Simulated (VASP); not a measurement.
A run of VASP 6.6.1 is set up as follows.

File INCAR:

```
PREC = Accurate ; ENCUT = 520
EDIFF = 1E-7 ; ISMEAR = -1
SIGMA = 0.1 ; LREAL = F
LASPH = T ; NELM = 60
ALGO = Normal ; ISIF = 2
LWAVE = F ; LCHARG = T
GGA = RP ; LELF = T
LVHAR = T ; NBANDS = 26
```

The input KPOINTS:

```
Automatic mesh
0
Gamma
  10 10 14
```

POSCAR

```
Mn
1.0
    3.9339228341      0.0000000000      0.0000000000
   -1.9669614170      3.4068771108      0.0000000000
    0.0000000000      0.0000000000      2.4658759749
Mn
3
Direct
    1.0000000000      1.0000000000      0.0000000000
    0.3333333333      0.6666666667      0.5000000000
    0.6666666667      0.3333333333      0.5000000000
```

Potentials or basis: VASP PAW PBE potentials, release 64 (Mn_pv).

Launch:

```sh
$ cat potpaw_PBE.64/Mn_pv/POTCAR > POTCAR
$ mpirun -np 1 vasp_std > vasp.out
```

Q: What does it give for the pressure?

A: 0.1 GPa.

Stress tensor (GPa, compression positive):
```
0.14 0.00 0.00
0.00 0.14 0.00
0.00 0.00 0.00
```

Caveat: the PAW data sets were made with another functional, which shifts forces and pressure a little; the run has no spin polarisation. Spin polarisation is off, so any magnetic state and its effect on volume and gap are missing.

Run time: the RPBE single point behind this (3 atoms in its input) took 2 min on one MPI rank of Intel Xeon 6975P-C. The host was shared with other jobs, which can slow a run.
